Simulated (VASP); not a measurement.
# WSeS in VASP: single point with r2SCAN

Aim: the single point of WSeS with r2SCAN.

All numbers are computed with VASP 6.6.1; they aren't measurements. Logs are shortened: lines on timing, memory, paths and dates and some standing lists are left out, and cuts for length are marked.

## 1. The cell of the first run

The cell holds a slab with vacuum, 3 atoms: a = 3.253 Å, b = 3.253 Å, c = 26.180 Å, α = 90.00°, β = 90.00°, γ = 120.00°.

## 2. Single point, r2SCAN

File POSCAR:

```
WSeS
1.0
    3.2529876266      0.0000000000      0.0000000000
   -1.6264938133      2.8171699228      0.0000000000
    0.0000000000      0.0000000000     26.1800000000
S W Se
1 1 1
Direct
    0.6666666667      0.3333333333      0.2889464534
    0.3333333333      0.6666666667      0.3471662293
    0.6666666667      0.3333333333      0.4118045092
```

File INCAR.step1:

```
PREC = Accurate
ENCUT = 440
ISMEAR = 0
SIGMA = 0.04
LREAL = F
LASPH = T
NELM = 120
LDIPOL = T
IDIPOL = 3
DIPOL = 0.5 0.5 0.349
NBANDS = 20
GGA = PE
ALGO = Normal
EDIFF = 1E-5
LWAVE = T
LCHARG = F
GGA_COMPAT = F
NELMDL = -8
```

File INCAR.step2:

```
PREC = Accurate
ENCUT = 440
EDIFF = 1E-6
ISMEAR = 0
SIGMA = 0.04
LREAL = F
LASPH = T
NELM = 120
ALGO = Normal
ISIF = 2
LWAVE = F
LCHARG = F
LDIPOL = T
IDIPOL = 3
DIPOL = 0.5 0.5 0.349
METAGGA = R2SCAN
LMIXTAU = T
NBANDS = 20
ISTART = 1
GGA_COMPAT = F
```

File KPOINTS:

```
regular mesh
0
Gamma
  12 12 1
```

Potentials or basis: VASP PAW PBE potentials, release 64 (S, W_sv, Se).

Command:

```console
> cat potpaw_PBE.64/S/POTCAR potpaw_PBE.64/W_sv/POTCAR potpaw_PBE.64/Se/POTCAR > POTCAR
> cp INCAR.step1 INCAR
> mpirun -np 1 vasp_std > vasp.out
> cp INCAR.step2 INCAR
> mpirun -np 1 vasp_std > vasp.out
```

OUTCAR:

```text
PREC = Accurate
   ENCUT = 440
   EDIFF = 1E-6
   ISMEAR = 0
   LREAL = F
   LASPH = T
   NELM = 120
   ISIF = 2
   METAGGA = R2SCAN
   ISTART = 1

 ion  position               nearest neighbor table
   1  0.667  0.333  0.289-   2 2.42   2 2.42   2 2.42
   2  0.333  0.667  0.347-   1 2.42   1 2.42   1 2.42   3 2.53   3 2.53   3 2.53
   3  0.667  0.333  0.412-   2 2.53   2 2.53   2 2.53

  LATTYP: Found a hexagonal cell.
 ALAT       =     3.2529876266
 C/A-ratio  =     8.0479863452

  Lattice vectors:

 A1 = (   3.2529876266,   0.0000000000,   0.0000000000)
 A2 = (  -1.6264938133,   2.8171699228,   0.0000000000)
 A3 = (   0.0000000000,   0.0000000000,  26.1800000000)

Analysis of symmetry for initial positions (statically):
=====================================================================
 Subroutine PRICEL returns:
 Original cell was already a primitive cell.

 Routine SETGRP: Setting up the symmetry group for a
 hexagonal supercell.

 Subroutine GETGRP returns: Found  6 space group operations
 (whereof  6 operations were pure point group operations)
 out of a pool of 24 trial point group operations.

The static configuration has the point symmetry C_3v.

Analysis of symmetry for dynamics (positions and initial velocities):
=====================================================================
 Subroutine PRICEL returns:
 Original cell was already a primitive cell.

 Routine SETGRP: Setting up the symmetry group for a
 hexagonal supercell.

 Subroutine GETGRP returns: Found  6 space group operations
 (whereof  6 operations were pure point group operations)
 out of a pool of 24 trial point group operations.

The dynamic configuration has the point symmetry C_3v.

 Subroutine INISYM returns: Found  6 space group operations
 (whereof  6 operations are pure point group operations),
 and found     1 'primitive' translations

----------------------------------------------------------------------------------------

                                     Primitive cell

  volume of cell :     239.9193

  direct lattice vectors                    reciprocal lattice vectors
     3.252987627  0.000000000  0.000000000     0.307409715  0.177483082  0.000000000
    -1.626493813  2.817169923  0.000000000     0.000000000  0.354966164  0.000000000
     0.000000000  0.000000000 26.180000000     0.000000000  0.000000000  0.038197097

[... 81 lines left out ...]
   EDIFFG = 0.1E-04   stopping-criterion for IOM
   NSW    =      0    number of steps for IOM
   IBRION =     -1    ionic relax: 0-MD 1-quasi-New 2-CG
   NFREE  =      0    steps in history (QN), initial steepest desc. (CG)
   ISIF   =      2    stress and relaxation
   ISYM   =      2    0-nonsym 1-usesym 2-fastsym
   POTIM  = 0.5000    time-step for ionic-motion
   TEBEG  =    0.0;   TEEND  =   0.0 temperature during run
   PSTRESS=    0.0 pullay stress
   NELECT =      26.0000    total number of electrons
   NUPDOWN=      -1.0000    fix difference up-down
   EMIN   =  10.00;   EMAX   =-10.00  energy-range for DOS
   EFERMI =   0.00;   METHOD = LEGACY
   ISMEAR =     0;   SIGMA  =   0.04  broadening in eV -4-tet -1-fermi 0-gaus
   EFERMI_NEDOS =   21; number of points for ismear=-14 and -15
   IALGO  =     38    algorithm
   IMIX   =      4    mixing-type and parameters
     AMIX     =   0.40;   BMIX     =  1.00
     AMIX_MAG =   1.60;   BMIX_MAG =  1.00
  volume/ion in A,a.u.               =      79.97       539.69
  Fermi-wavevector in a.u.,A,eV,Ry     =   0.780508  1.474947  8.288579  0.609193
  Thomas-Fermi vector in A             =   1.883834
   LORBIT       =      0    0 simple, 1 ext, 2 COOP (PROOUT), +10 PAW based schemes
   METAGGA = R2SCAN    functional components
   LHFCALC =     F    Hartree Fock is set to
   AEXX    =    0.0000 exact exchange contribution
   IVDW    =     0    specifies the selected vdW correction
   LEPSILON=     F    determine dielectric tensor
   LRPA    =     F    only Hartree local field effects (RPA)
 non-spin polarized calculation
 Gauss-broadening in eV      SIGMA  =   0.04
  energy-cutoff  :      440.00
  volume of cell :      239.92
 maximum number of plane-waves:      5093
 NGX is ok and might be reduce to    24
   NGX = 11   NGY = 11   NGZ = 89

 number of electron      26.0000002 magnetization

 dipolmoment           0.000000      0.000000     -0.034842 electrons x Angstroem

 Free energy of the ion-electron system (eV)
  ---------------------------------------------------
  ext. energy  EPLUGINS =         0.00000000
  ---------------------------------------------------
  free energy    TOTEN  =       -75.86163000 eV

  energy without entropy =      -75.86163000  energy(sigma->0) =      -75.86163000

 E-fermi :  -2.5266     XC(G=0):  -3.0179

 val. band max:       -2.8240515134   @ k =   0.0000   0.0000   0.0000
 cond. band min:      -1.0680582486   @ k =   0.3333   0.3333   0.0000
 fundamental gap:      1.7559932647
 Fermi energy:        -2.5265821362

 k-point     1 :       0.0000    0.0000    0.0000
  band No.  band energies     occupation
      1     -78.8018      2.00000
      2     -42.3819      2.00000
      3     -42.2578      2.00000
      4     -42.2578      2.00000
      5     -18.2742      2.00000
      6     -16.6786      2.00000
[... 426 lines left out ...]
     19       4.2924      0.00000
     20       6.9408      0.00000

------------------------ aborting loop because EDIFF is reached ----------------------------------------

 vacuum level on the upper side and lower side of the slab       (xc-potential included)        -0.379         0.295

  FORCE on cell =-STRESS in cart. coord.  units (eV):
  Direction    XX          YY          ZZ          XY          YZ          ZX
  --------------------------------------------------------------------------------------
  -------------------------------------------------------------------------------------
  Total       -0.1157636     -0.1157636      0.0690147     -0.0000000      0.0000000      0.0000000
  in kB       -0.7730678     -0.7730678      0.4608795     -0.0000000      0.0000000      0.0000000
  external PRESSURE =      -0.3617520 kB  Pullay stress =       0.0000000 kB

 VOLUME and BASIS-vectors are now :
 -----------------------------------------------------------------------------
  energy-cutoff  :      440.00
  volume of cell :      239.92
      direct lattice vectors                 reciprocal lattice vectors
     3.252987627  0.000000000  0.000000000     0.307409715  0.177483082  0.000000000
    -1.626493813  2.817169923  0.000000000     0.000000000  0.354966164  0.000000000
     0.000000000  0.000000000 26.180000000     0.000000000  0.000000000  0.038197097

 POSITION                                       TOTAL-FORCE (eV/Angst)
 -----------------------------------------------------------------------------------
      1.62649      0.93906      7.56462        -0.000000      0.000000     -0.009079
     -0.00000      1.87811      9.08881        -0.000000      0.000000     -0.037696
      1.62649      0.93906     10.78104         0.000000     -0.000000      0.046775
 -----------------------------------------------------------------------------------
    total drift:                                0.000000     -0.000000     -0.000208

  FREE ENERGIE OF THE ION-ELECTRON SYSTEM (eV)
  ---------------------------------------------------
  free  energy   TOTEN  =       -75.8616299985 eV

  energy  without entropy=      -75.8616299985  energy(sigma->0) =      -75.86163000

 vacuum level on the upper side and lower side of the slab         2.418         3.108
```

OSZICAR.step1:

```text
N       E                     dE             d eps       ncg     rms          rms(c)
DAV:   1     0.170981263230E+03    0.17098E+03   -0.12328E+04   920   0.883E+02
DAV:   2    -0.857618772394E+01   -0.17956E+03   -0.17478E+03  1048   0.216E+02
DAV:   3    -0.235858956711E+02   -0.15010E+02   -0.14936E+02  1080   0.627E+01
[... 16 lines left out ...]
DAV:  20    -0.226114952993E+02   -0.60506E-04   -0.42120E-06   764   0.936E-03    0.107E-02
DAV:  21    -0.226115102489E+02   -0.14950E-04   -0.44676E-07   640   0.329E-03    0.617E-03
DAV:  22    -0.226115374033E+02   -0.27154E-04   -0.80135E-07   720   0.356E-03    0.164E-03
DAV:  23    -0.226115477250E+02   -0.10322E-04   -0.38233E-07   680   0.191E-03    0.156E-03
DAV:  24    -0.226115564945E+02   -0.87696E-05   -0.21445E-07   600   0.129E-03
   1 F= -.22611556E+02 E0= -.22611556E+02  d E =-.244798E-20
```

Wall time 6.5 min (1 thread of Intel Xeon 8481C, shared host); peak memory 0.4 GiB.

Results:

| Quantity | Value |
| --- | --- |
| Free energy | -75.8616 eV |
| Largest force | 0.047 eV/Å |
| Band gap on the k mesh | 1.76 eV (least direct gap 1.77 eV) |

Forces on the atoms (eV/Å):
```
S    0.000  0.000 -0.009
W    0.000  0.000 -0.038
Se   0.000  0.000  0.047
```

Caveat: the PAW data sets were made with another functional, which shifts forces and pressure a little; spin-orbit coupling is left out, which moves the levels of the heavy elements.
